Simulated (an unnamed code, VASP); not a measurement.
One calculation of Na2ICl, two programs

```
Na I Cl
1.0
     7.22418    0.00000    0.00000
     0.00000    4.43034    0.00000
     0.00004    0.00000    7.46960
Na I Cl
4 2 2
Direct
  0.53302 0.00000 0.74363
  0.99824 0.50000 0.75634
  0.53302 0.00000 0.25638
  0.99824 0.50000 0.24366
  0.17386 0.00000 0.50000
  0.35700 0.50000 0.00000
  0.68091 0.50000 0.50000
  0.85072 0.00000 0.00000
```

Alike in both runs: task single point; functional PBE; k mesh 3 × 4 × 3; occupations methfessel-paxton of order 1, width 0.1 eV; no spin polarisation.

|  | VASP | unnamed code |
| --- | --- | --- |
| version | VASP 6.6.1 | unnamed code |
| potentials or method | VASP PAW PBE potentials, release 64 (Na_pv, I, Cl), cutoff 520 eV | PAW plane waves |
| valence electrons in the cell | 56 | 84 |

VASP gave:

| Item | Value |
| --- | --- |
| gap on the k mesh at the Fermi level (eV) | 3.47 |
| pressure (GPa) | -0.5 |
| traceless stress, the component that is largest in VASP (GPa) | 0.59 |
| rms of the force components (eV/Å) | 0.080 |

**Question.** What did the unnamed code give for the same quantities?

**Answer.** gap on the k mesh at the Fermi level (eV): 3.48; pressure (GPa): -0.5; traceless stress, the component that is largest in VASP (GPa): 0.59; rms of the force components (eV/Å): 0.080.

Atom by atom the forces differ by 0.002 eV/Å (rms over components). With one functional, cell and mesh, what is left measures potentials, basis and numerics. VASP's potentials hold 56 valence electrons a cell and the unnamed code's 84, so a difference there can come from the potentials and not from the codes. The unnamed code's warnings: structure snapped to symmetry.

Neither program's run includes spin-orbit coupling.

How long it took:

- unnamed code: 6.7 s of wall time on 1 thread of an Arm Neoverse V2, started by `dft run input.yaml --threads 1 --pin off --max-ram 2560MiB --backend cpu --events-out ev --progress --plain --runs-dir out`.

Each time is that of a single run on a shared host, so it is rough. A time includes anything else that the run computed. The unnamed code was a development build.
